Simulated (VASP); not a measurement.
# Na2Pd (P-3m1) in VASP: further runs

Runs on Na2Pd. Level: PBE. Tasks: single point, relaxation of cell and atoms.

Everything below comes from runs of VASP 6.6.1. Logs are shortened: lines on timing, memory, paths and dates and some standing lists are left out, and cuts for length are marked.

## (1) The cell of the first run

The structure is trigonal, space group P-3m1 (No. 164). Conventional cell: a = 3.131 Å, b = 3.131 Å, c = 7.965 Å, α = 90.00°, β = 90.00°, γ = 120.00°. Na (site symmetry 3m) has 3 Pd at 2.91 Å and 9 Na at 3.13 to 3.85 Å within 3.9 Å. Pd (site symmetry -3m) has 6 Na at 2.91 Å and 6 Pd at 3.13 Å within 3.8 Å.

## (2) Single point, PBE

The input, INCAR:

```
SYSTEM = Na2Pd
ALGO = Fast ; EDIFF = 1E-6
ENCUT = 520 ; GGA = PE
ISIF = 2 ; ISMEAR = 0
LASPH = .True. ; LCHARG = .True.
LELF = .True. ; LREAL = .False.
LVHAR = .True. ; LWAVE = .False.
NBANDS = 33 ; NELM = 100
PREC = Accurate ; SIGMA = 0.2
```

The input, KPOINTS:

```
k-points
0
Gamma
  8 4 4
  0 0 0
```

The input, POSCAR:

```
Na2Pd
1.0
    3.1308389947      0.0000000000      0.0000000000
    0.0000000000      5.4227722092      0.0000000000
    0.0000000000      0.0000000000      7.9654484000
Na Pd
4 2
Direct
    0.0000000000      0.3333333333      0.2863860000
    0.5000000000      0.8333333333      0.2863860000
    0.5000000000      0.1666666667      0.7136140000
    1.0000000000      0.6666666667      0.7136140000
    0.0000000000      0.0000000000      0.0000000000
    0.5000000000      0.5000000000      0.0000000000
```

Potentials or basis: VASP PAW PBE potentials, release 64 (Na_pv, Pd).

Started as:

```console
$ cat potpaw_PBE.64/Na_pv/POTCAR potpaw_PBE.64/Pd/POTCAR > POTCAR
$ mpirun -np 1 vasp_std > vasp.out
```

OUTCAR:

```text
SYSTEM = Na2Pd
   EDIFF = 1E-6
   ENCUT = 520
   GGA = PE
   ISIF = 2
   ISMEAR = 0
   LASPH = .True.
   LREAL = .False.
   NELM = 100
   PREC = Accurate

 ion  position               nearest neighbor table
   1  0.000  0.333  0.286-   5 2.91   6 2.91   6 2.91
   2  0.500  0.833  0.286-   6 2.91   5 2.91   5 2.91
   3  0.500  0.167  0.714-   6 2.91   5 2.91   5 2.91
   4  0.000  0.667  0.714-   5 2.91   6 2.91   6 2.91
   5  0.000  0.000  0.000-   1 2.91   4 2.91   3 2.91   2 2.91   2 2.91   3 2.91   6 3.13   6 3.13
                             6 3.13   6 3.13
   6  0.500  0.500  0.000-   2 2.91   3 2.91   1 2.91   4 2.91   1 2.91   4 2.91   5 3.13   5 3.13
                             5 3.13   5 3.13

  LATTYP: Found a simple orthorhombic cell.
 ALAT       =     3.1308389947
 B/A-ratio  =     1.7320508076
 C/A-ratio  =     2.5441897247

  Lattice vectors:

 A1 = (   3.1308389947,   0.0000000000,   0.0000000000)
 A2 = (   0.0000000000,   5.4227722092,   0.0000000000)
 A3 = (   0.0000000000,   0.0000000000,   7.9654484000)

Analysis of symmetry for initial positions (statically):
=====================================================================
 Subroutine PRICEL returns following result:

  LATTYP: Found a hexagonal cell.
 ALAT       =     3.1308389947
 C/A-ratio  =     2.5441897247

  Lattice vectors:

 A1 = (  -3.1308389947,  -0.0000000000,   0.0000000000)
 A2 = (   1.5654194974,  -2.7113861046,   0.0000000000)
 A3 = (   0.0000000000,   0.0000000000,   7.9654484000)

   2 primitive cells build up your supercell.

 Routine SETGRP: Setting up the symmetry group for a
 simple orthorhombic supercell.

 Subroutine GETGRP returns: Found  4 space group operations
 (whereof  4 operations were pure point group operations)
 out of a pool of  8 trial point group operations.

The static configuration has the point symmetry C_2h.

Analysis of symmetry for dynamics (positions and initial velocities):
=====================================================================
 Subroutine PRICEL returns following result:

  LATTYP: Found a hexagonal cell.
 ALAT       =     3.1308389947
 C/A-ratio  =     2.5441897247

  Lattice vectors:

 A1 = (  -3.1308389947,  -0.0000000000,   0.0000000000)
 A2 = (   1.5654194974,  -2.7113861046,   0.0000000000)
 A3 = (   0.0000000000,   0.0000000000,   7.9654484000)

   2 primitive cells build up your supercell.

 Routine SETGRP: Setting up the symmetry group for a
 simple orthorhombic supercell.

 Subroutine GETGRP returns: Found  4 space group operations
 (whereof  4 operations were pure point group operations)
 out of a pool of  8 trial point group operations.

The dynamic configuration has the point symmetry C_2h.

 Subroutine INISYM returns: Found  4 space group operations
 (whereof  4 operations are pure point group operations),
 and found     2 'primitive' translations

----------------------------------------------------------------------------------------

                                     Primitive cell

  volume of cell :      67.6180

  direct lattice vectors                    reciprocal lattice vectors
    -3.130838995 -0.000000000  0.000000000    -0.319403202 -0.184407525  0.000000000
     1.565419497 -2.711386105  0.000000000     0.000000000 -0.368815049  0.000000000
     0.000000000  0.000000000  7.965448400     0.000000000  0.000000000  0.125542211

  length of vectors
     3.130838995  3.130838995  7.965448400     0.368815049  0.368815049  0.125542211

  position of ions in fractional coordinates (direct lattice)
     0.666666667  0.333333333  0.286386000
     0.333333333  0.666666667  0.713614000
     0.000000000  0.000000000  0.000000000

  ion indices of the primitive-cell ions
   primitive index   ion index
                 1           1
                 2           4
                 3           5

----------------------------------------------------------------------------------------

 KPOINTS: k-points

Automatic generation of k-mesh.
 Grid dimensions read from file:
 generate k-points for:    8    4    4

 Generating k-lattice:

  Cartesian coordinates                     Fractional coordinates (reciprocal lattice)
     0.039925400  0.000000000  0.000000000     0.125000000  0.000000000  0.000000000
     0.000000000  0.046101881  0.000000000     0.000000000  0.250000000  0.000000000
     0.000000000  0.000000000  0.031385553     0.000000000  0.000000000  0.250000000

  Length of vectors
     0.039925400  0.046101881  0.031385553

  Shift w.r.t. Gamma in fractional coordinates (k-lattice)
     0.000000000  0.000000000  0.000000000

 Subroutine IBZKPT returns following result:
 ===========================================

 Found     50 irreducible k-points:

 Following reciprocal coordinates:
            Coordinates               Weight
  0.000000  0.000000  0.000000      1.000000
  0.125000  0.000000  0.000000      2.000000
  0.250000  0.000000  0.000000      2.000000
  0.375000  0.000000  0.000000      2.000000
  0.500000  0.000000  0.000000      1.000000
  0.000000  0.250000  0.000000      2.000000
[... 16 lines left out ...]
  0.125000  0.250000  0.250000      4.000000
 -0.125000  0.250000 -0.250000      4.000000
 [... further k-points ...]
   k-points           NKPTS =     50   k-points in BZ     NKDIM =     50   number of bands    NBANDS=     33
   number of dos      NEDOS =    301   number of ions     NIONS =      6
   total plane-waves  NPLWV =  57600
   dimension x,y,z NGX =    24 NGY =   40 NGZ =   60
   dimension x,y,z NGXF=    48 NGYF=   80 NGZF=  120
   ions per type =               4   2
   NGX,Y,Z   is equivalent  to a cutoff of  12.74, 12.26, 12.52 a.u.
   NGXF,Y,Z  is equivalent  to a cutoff of  25.49, 24.53, 25.05 a.u.
 SYSTEM =  Na2Pd
   PREC   = accura    normal or accurate (medium, high low for compatibility)
   ISTART =      0    job   : 0-new  1-cont  2-samecut
   ICHARG =      2    charge: 1-file 2-atom 10-const
   ISPIN  =      1    spin polarized calculation?
   LNONCOLLINEAR =      F non collinear calculations
   LSORBIT =      F    spin-orbit coupling
   LASPH  =      T    aspherical Exc in radial PAW
   ENCUT  =  520.0 eV  38.22 Ry    6.18 a.u.   5.82 10.08 14.81*2*pi/ulx,y,z
   NELM   =    100;   NELMIN=  2; NELMDL= -5     # of ELM steps
   EDIFF  = 0.1E-05   stopping-criterion for ELM
   LREAL  =      F    real-space projection
   EDIFFG = 0.1E-04   stopping-criterion for IOM
   NSW    =      0    number of steps for IOM
   IBRION =     -1    ionic relax: 0-MD 1-quasi-New 2-CG
   NFREE  =      0    steps in history (QN), initial steepest desc. (CG)
   ISIF   =      2    stress and relaxation
   ISYM   =      2    0-nonsym 1-usesym 2-fastsym
   POTIM  = 0.5000    time-step for ionic-motion
   TEBEG  =    0.0;   TEEND  =   0.0 temperature during run
   PSTRESS=    0.0 pullay stress
   NELECT =      48.0000    total number of electrons
   NUPDOWN=      -1.0000    fix difference up-down
   EMIN   =  10.00;   EMAX   =-10.00  energy-range for DOS
   EFERMI =   0.00;   METHOD = LEGACY
   ISMEAR =     0;   SIGMA  =   0.20  broadening in eV -4-tet -1-fermi 0-gaus
   EFERMI_NEDOS =   21; number of points for ismear=-14 and -15
   IALGO  =     68    algorithm
   IMIX   =      4    mixing-type and parameters
     AMIX     =   0.40;   BMIX     =  1.00
     AMIX_MAG =   1.60;   BMIX_MAG =  1.00
  volume/ion in A,a.u.               =      22.54       152.10
  Fermi-wavevector in a.u.,A,eV,Ry     =   1.159110  2.190399 18.279901  1.343535
  Thomas-Fermi vector in A             =   2.295705
   LORBIT       =      0    0 simple, 1 ext, 2 COOP (PROOUT), +10 PAW based schemes
   GGA     = PE    functional components
   LHFCALC =     F    Hartree Fock is set to
   AEXX    =    0.0000 exact exchange contribution
   IVDW    =     0    specifies the selected vdW correction
   LEPSILON=     F    determine dielectric tensor
   LRPA    =     F    only Hartree local field effects (RPA)
 non-spin polarized calculation
 RMM-DIIS sequential band-by-band and
 Gauss-broadening in eV      SIGMA  =   0.20
  energy-cutoff  :      520.00
  volume of cell :      135.24
 maximum number of plane-waves:      3670
   NGX = 11   NGY = 21   NGZ = 29

 number of electron      48.0000053 magnetization

 Free energy of the ion-electron system (eV)
  ---------------------------------------------------
  ext. energy  EPLUGINS =         0.00000000
  ---------------------------------------------------
  free energy    TOTEN  =       -15.45140572 eV

  energy without entropy =      -15.40435136  energy(sigma->0) =      -15.42787854

 E-fermi :   2.8822     XC(G=0):  -8.7347

 val. band max:        2.8574162541   @ k =   0.2500   0.5000   0.2500
 cond. band min:       2.8924826084   @ k =   0.1250   0.2500   0.0000
 fundamental gap:      0.0350663543
 Fermi energy:         2.8822474089

 k-point     1 :       0.0000    0.0000    0.0000
  band No.  band energies     occupation
      1     -21.6640      2.00000
      2     -21.6612      2.00000
      3     -21.5436      2.00000
      4     -21.5421      2.00000
      5     -21.5264      2.00000
      6     -21.5088      2.00000
[... 25 lines left out ...]
     32       8.2047      0.00000
     33       9.5305      0.00000

 k-point     2 :       0.1250    0.0000    0.0000
  band No.  band energies     occupation
      1     -21.6563      2.00000
      2     -21.6536      2.00000
      3     -21.5580      2.00000
      4     -21.5564      2.00000
      5     -21.5258      2.00000
      6     -21.5253      2.00000
[... 25 lines left out ...]
     32       8.2201      0.00000
     33       9.6975      0.00000
[... 754 lines left out ...]
     32       9.2227      0.00000
     33      10.8699      0.00000

 k-point    24 :      -0.1250    0.2500   -0.2500
  band No.  band energies     occupation
      1     -21.6377      2.00000
      2     -21.6358      2.00000
      3     -21.5510      2.00000
      4     -21.5494      2.00000
      5     -21.5466      2.00000
      6     -21.5460      2.00000
[... 25 lines left out ...]
     32       9.5964      0.00000
     33      11.4572      0.00000

 [... further k-points ...]
[... 5 lines left out ...]
  --------------------------------------------------------------------------------------
  -------------------------------------------------------------------------------------
  Total        0.1957183      0.0773173     -0.1412955      0.0000000      0.0021806      0.0000000
  in kB        2.3187268      0.9159990     -1.6739659      0.0000000      0.0258339      0.0000000
  external PRESSURE =       0.5202533 kB  Pullay stress =       0.0000000 kB

 VOLUME and BASIS-vectors are now :
 -----------------------------------------------------------------------------
  energy-cutoff  :      520.00
  volume of cell :      135.24
      direct lattice vectors                 reciprocal lattice vectors
     3.130838995  0.000000000  0.000000000     0.319403202  0.000000000  0.000000000
     0.000000000  5.422772209  0.000000000     0.000000000  0.184407525  0.000000000
     0.000000000  0.000000000  7.965448400     0.000000000  0.000000000  0.125542211

 POSITION                                       TOTAL-FORCE (eV/Angst)
 -----------------------------------------------------------------------------------
      0.00000      1.80759      2.28119        -0.000000      0.000332      0.006836
      1.56542      4.51898      2.28119         0.000000      0.000332      0.006836
      1.56542      0.90380      5.68426         0.000000     -0.000332     -0.006836
      0.00000      3.61518      5.68426         0.000000     -0.000332     -0.006836
      0.00000      0.00000      0.00000         0.000000      0.000000      0.000000
      1.56542      2.71139      0.00000        -0.000000      0.000000     -0.000000
 -----------------------------------------------------------------------------------
    total drift:                                0.000000     -0.000000     -0.000000

  FREE ENERGIE OF THE ION-ELECTRON SYSTEM (eV)
  ---------------------------------------------------
  free  energy   TOTEN  =       -15.4514057173 eV

  energy  without entropy=      -15.4043513560  energy(sigma->0) =      -15.42787854
```

Wall time 4.2 min (1 thread of Intel Xeon 8259CL, shared host); peak memory 0.34 GiB.

What came out:

```
Free energy            : -15.4514 eV
Pressure               : 0.1 GPa
Largest force          : 0.007 eV/Å
Band gap on the k mesh : zero (bands 24 and 25 overlap by 2.24 eV)
```

Forces on the atoms (eV/Å):
```
Na   0.000  0.000  0.007
Na   0.000  0.000  0.007
Na   0.000  0.000 -0.007
Na   0.000  0.000 -0.007
Pd   0.000  0.000  0.000
Pd   0.000  0.000  0.000
```

Stress tensor (GPa, compression positive):
```
 0.23  0.00  0.00
 0.00  0.09  0.00
 0.00  0.00 -0.17
```

Levels at points of the mesh, in eV from the Fermi level:
```tsv
k point	band 20	band 21	band 22	band 23	band 24	band 25	band 26	band 27	band 28	band 29
(0.00, 0.00, 0.00)	-1.51	-1.29	-1.29	-1.03	-1.02	-0.29	0.97	1.87	2.95	3.27
(0.50, 0.00, 0.00)	-1.72	-1.63	-1.63	0.67	0.67	2.22	2.22	2.67	2.67	4.82
(0.00, 0.50, 0.00)	-1.76	-1.16	-1.16	-1.06	-1.06	-0.41	-0.41	0.43	0.43	6.35
(0.50, 0.50, 0.00)	-1.30	-0.29	-0.29	0.97	0.97	1.87	1.87	2.95	2.95	3.27
(0.00, 0.00, 0.50)	-1.71	-1.29	-1.03	-1.02	-0.29	1.01	1.18	1.67	2.32	2.36
(0.50, 0.00, 0.50)	-1.69	-1.63	-1.63	0.83	0.83	1.18	1.18	4.60	4.60	4.99
(0.00, 0.50, 0.50)	-1.75	-1.28	-1.28	-1.16	-1.16	-1.06	-1.06	2.63	2.63	3.31
(0.50, 0.50, 0.50)	-1.30	-0.29	-0.29	1.18	1.18	1.67	1.67	2.36	2.36	3.00
```

## (3) Single point, PBE

The input, INCAR:

```
SYSTEM = Na2Pd
ALGO = Fast ; EDIFF = 1E-6
ENCUT = 520 ; GGA = PE
ISIF = 2 ; ISMEAR = 0
LASPH = .TRUE. ; LCHARG = .FALSE.
LREAL = .FALSE. ; LWAVE = .FALSE.
NBANDS = 19 ; NELM = 80
PREC = Accurate ; SIGMA = 0.1
```

The input, KPOINTS:

```
k-points
0
G
  18 18 6
  0 0 0
```

The input, POSCAR:

```
Na2Pd
1.0
    3.1308389947      0.0000000000      0.0000000000
   -1.5654194974      2.7113861046      0.0000000000
    0.0000000000      0.0000000000      7.9654484000
Na Pd
2 1
Direct
    0.3333333333      0.6666666667      0.2863860000
    0.6666666667      0.3333333333      0.7136140000
    0.0000000000      0.0000000000      0.0000000000
```

Potentials or basis: VASP PAW PBE potentials, release 64 (Na_pv, Pd).

Started as:

```console
$ cat potpaw_PBE.64/Na_pv/POTCAR potpaw_PBE.64/Pd/POTCAR > POTCAR
$ mpirun -np 1 vasp_std > vasp.out
```

It took 3.6 min on 1 thread of Intel Xeon 8259CL, shared host; peak memory 0.36 GiB.

It converged, with:

* Free energy: -7.7169 eV
* Pressure: 0.0 GPa
* Largest force: 0.008 eV/Å
* Band gap on the k mesh: zero (bands 12 and 13 overlap by 4.02 eV)

Forces on the atoms (eV/Å):
```
Na   0.000  0.000  0.008
Na   0.000  0.000 -0.008
Pd   0.000  0.000  0.000
```

Levels at points of the mesh, in eV from the Fermi level:
| k point | band 9 | band 10 | band 11 | band 12 | band 13 | band 14 | band 15 | band 16 |
| --- | --- | --- | --- | --- | --- | --- | --- | --- |
| (0.00, 0.00, 0.00) | -1.74 | -1.74 | -1.53 | -1.32 | -1.06 | -1.06 | 4.98 | 6.62 |
| (0.50, 0.00, 0.00) | -1.80 | -1.33 | -0.32 | 0.94 | 1.84 | 2.92 | 3.24 | 3.98 |
| (0.00, 0.00, 0.50) | -2.63 | -1.74 | -1.74 | -1.06 | -1.06 | 0.98 | 2.29 | 9.56 |
| (0.50, 0.00, 0.50) | -1.77 | -1.33 | -0.32 | 1.15 | 1.64 | 2.34 | 2.97 | 5.32 |

## (4) Relaxation of cell and atoms, PBE

The input, INCAR:

```
  PREC = Accurate
  ENCUT = 600
  EDIFF = 1E-6
  ISMEAR = 0
  SIGMA = 0.1
  LREAL = False
  LASPH = True
  NELM = 100
  ALGO = Fast
  ISIF = 3
  LWAVE = False
  LCHARG = False
  GGA = PE
  IBRION = 2
  NSW = 100
  EDIFFG = -0.01
```

The input, KPOINTS:

```
Automatic mesh
0
Gamma
  18 18 6
```

The input, POSCAR:

```
Na2Pd
1.0
    3.1308390000      0.0000000000      0.0000000000
   -1.5654195000      2.7113861000      0.0000000000
    0.0000000000      0.0000000000      7.9654484000
Na Pd
2 1
Direct
    0.3333333000      0.6666667000      0.2863860000
    0.6666667000      0.3333333000      0.7136140000
    0.0000000000      0.0000000000      0.0000000000
```

Started as:

```console
$ cat potpaw_PBE.64/Na_pv/POTCAR potpaw_PBE.64/Pd/POTCAR > POTCAR
$ mpirun -np 1 vasp_std > vasp.out
```

Wall time 4.8 min (1 thread of Intel Xeon 8259CL, shared host); peak memory 0.42 GiB.

Results (log left out):

| Item | Value |
| --- | --- |
| Free energy | -7.7166 eV |
| Pressure after relaxing | 0.0 GPa |
| Largest force after relaxing | 0.007 eV/Å |
| Band gap on the k mesh | zero (bands 12 and 13 overlap by 4.02 eV) |

Forces in eV/Å, atoms in the order of the input:
```
Na   0.000  0.000  0.007
Na   0.000  0.000 -0.007
Pd   0.000  0.000  0.000
```

Final structure:
```xyz
3
Lattice="3.1308 0.0000 0.0000 -1.5654 2.7114 0.0000 0.0000 0.0000 7.9654" Properties=species:S:1:pos:R:3 pbc="T T T"
Na    0.0000    1.8076    2.2812
Na    1.5654    0.9038    5.6843
Pd    0.0000    0.0000    0.0000
```

Levels at points of the mesh, in eV from the Fermi level:
| k point | band 9 | band 10 | band 11 | band 12 | band 13 | band 14 | band 15 | band 16 |
| --- | --- | --- | --- | --- | --- | --- | --- | --- |
| (0.00, 0.00, 0.00) | -1.74 | -1.74 | -1.53 | -1.32 | -1.06 | -1.06 | 4.98 | 6.62 |
| (0.50, 0.00, 0.00) | -1.80 | -1.33 | -0.32 | 0.94 | 1.84 | 2.92 | 3.24 | 3.98 |
| (0.00, 0.00, 0.50) | -2.63 | -1.74 | -1.74 | -1.06 | -1.06 | 0.98 | 2.29 | 9.56 |
| (0.50, 0.00, 0.50) | -1.77 | -1.33 | -0.32 | 1.15 | 1.64 | 2.34 | 2.97 | 5.32 |

Caveat: the relaxation stopped at its first step, so nothing moved.

## (5) Summary

| task | cell | k mesh | cutoff (eV) | smearing | gap on the mesh (eV) | pressure (GPa) | largest force (eV/Å) |
| --- | --- | --- | --- | --- | --- | --- | --- |
| single point | a = 3.131, b = 5.423, c = 7.965 Å, 6 atoms, atomic positions A | 8 × 4 × 4 | 520 | gaussian 0.2 eV | none | 0.1 | 0.01 |
| single point | a = 3.131, b = 3.131, c = 7.965 Å, angles 90.0, 90.0, 120.0°, 3 atoms, atomic positions B | 18 × 18 × 6 | 520 | gaussian 0.1 eV | none | 0.0 | 0.01 |
| relaxation of cell and atoms | relaxed from a = 3.131, b = 3.131, c = 7.965 Å, angles 90.0, 90.0, 120.0°, 3 atoms, atomic positions B | 18 × 18 × 6 | 600 | gaussian 0.1 eV | none | 0.0 | 0.01 |

Alike in all rows: level PBE; potentials or basis VASP PAW PBE potentials, release 64 (Na_pv, Pd); no spin polarisation.

Caveats: the relaxation stopped at its first step, so nothing moved (at least some runs).

Absolute energies hang on the potentials; compare differences alone.

The gap in the log of VASP goes by the Fermi energy; the results here count the filled bands.